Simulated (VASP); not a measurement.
Here is a VASP 6.6.1 calculation.

The input INCAR:

```
SYSTEM = Ga2SnSe
ALGO     = Normal         ! electronic algorithm
EDIFF    = 1E-7           ! SCF threshold, eV
EDIFFG   = -0.08          ! ionic threshold
ENCUT    = 500            ! plane-wave cutoff, eV
GGA      = PE             ! functional
GGA_COMPAT= .False.      
IBRION   = 2              ! ionic algorithm
ISIF     = 3              ! what is computed and relaxed
ISMEAR   = 0              ! smearing method
LASPH    = .True.         ! aspherical terms in the spheres
LCHARG   = .False.        ! write CHGCAR
LREAL    = .False.        ! projectors in reciprocal space
LWAVE    = .False.        ! write WAVECAR
NELM     = 120            ! most SCF steps
NELMIN   = 4            
NSW      = 36             ! ionic steps
PREC     = Accurate       ! precision mode
SIGMA    = 0.15           ! smearing width, eV
```

KPOINTS

```
k-points
0
Gamma
  4 4 3
  0 0 0
```

The input POSCAR:

```
Ga2SnSe
1.0
    4.0182556300      0.0000000000      0.0000000000
   -2.0091278200      3.4799114600      0.0000000000
    0.0000000000      0.0000000000      5.4087954200
Ga Sn Se
2 1 1
Direct
    0.0000000000      0.0000000000      0.7504820200
    0.0000000000      0.0000000000      0.2495179800
    0.3333333300      0.6666666700      0.0000000000
    0.6666666700      0.3333333300      0.5000000000
```

Potentials or basis: VASP PAW PBE potentials, release 64 (Ga_d, Sn_d, Se).

The run is started by

```sh
$ cat potpaw_PBE.64/Ga_d/POTCAR potpaw_PBE.64/Sn_d/POTCAR potpaw_PBE.64/Se/POTCAR > POTCAR
$ mpirun -np 1 vasp_std > vasp.out
```

Predict the relaxed volume.

23.09 Å³/atom.

Predict the space group after relaxing (to 0.1 Å).

P-6m2 (No. 187).

What does it give for the relaxed cell?

a = 3.764 Å, b = 3.764 Å, c = 7.529 Å, α = 90.00°, β = 90.00°, γ = 120.00°.

Estimate the band gap on the k mesh.

zero (bands 23 and 24 overlap by 4.18 eV).

Final structure:
```
Ga Sn Se
1.0
     3.76366    0.00000    0.00000
    -1.88183    3.25943    0.00000
     0.00000    0.00000    7.52939
Ga Sn Se
2 1 1
Direct
  0.00000 0.00000 0.72833
  0.00000 0.00000 0.27167
  0.33333 0.66667 0.00000
  0.66667 0.33333 0.50000
```

Caveat: the k points lie up to 0.48 Å⁻¹ apart in the final cell, too coarse for converged energies and pressures of a metal; the volume moved by over 15 % at a fixed basis, so the end points are rough; spin-orbit coupling is left out, which moves the levels of the heavy elements.

Time and hardware: the PBE cell relaxation behind this (4 atoms in its input) took 4.2 min of wall time on one MPI rank of Intel Xeon 8481C. The host was shared, so the time is rough.
